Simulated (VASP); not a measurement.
Input of a VASP 6.6.1 run:

INCAR

```
SYSTEM = P4C
ALGO     = Normal         ! electronic algorithm
EDIFF    = 1E-6           ! SCF threshold, eV
ENCUT    = 600            ! plane-wave cutoff, eV
GGA      = PE             ! functional
GGA_COMPAT= .FALSE.      
ISIF     = 2              ! what is computed and relaxed
ISMEAR   = 0              ! smearing method
LASPH    = .TRUE.         ! aspherical terms in the spheres
LCHARG   = .TRUE.         ! write CHGCAR
LELF     = .TRUE.         ! ELF
LREAL    = .FALSE.        ! projectors in reciprocal space
LVHAR    = .TRUE.       
LWAVE    = .FALSE.        ! write WAVECAR
NBANDS   = 20             ! bands
NELM     = 120            ! most SCF steps
PREC     = Accurate       ! precision mode
SIGMA    = 0.1            ! smearing width, eV
```

KPOINTS

```
k-points
0
G
  8 8 8
  0 0 0
```

The input POSCAR:

```
P4C
1.0
   -2.6204339650      2.6204339650      2.6204339650
    2.6204339650     -2.6204339650      2.6204339650
    2.6204339650      2.6204339650     -2.6204339650
P C
4 1
Direct
    0.0000000000      0.0000000000      0.5865078949
    0.5865078949      0.0000000000      0.0000000000
    0.0000000000      0.5865078949      0.0000000000
    0.4134921051      0.4134921051      0.4134921051
    0.0000000000      0.0000000000      0.0000000000
```

Potentials or basis: VASP PAW PBE potentials, release 64 (P, C).

Run with:

```sh
$ cat potpaw_PBE.64/P/POTCAR potpaw_PBE.64/C/POTCAR > POTCAR
$ mpirun -np 1 vasp_std > vasp.out
```

(1) Predict the pressure.

(2) Predict the largest force.

(3) Predict the band gap on the k mesh.

## Answers

(1) -0.3 GPa.

(2) 0.038 eV/Å.

(3) zero (bands 12 and 13 overlap by 2.53 eV).

Caveat: this functional lacks dispersion, which holds the molecules together, so the pressure and a relaxed volume are unreliable.

Run time: the PBE single point behind this (5 atoms in its input) took 21 s on one MPI rank of Intel Xeon 8481C. The host was shared with other jobs, which can slow a run.
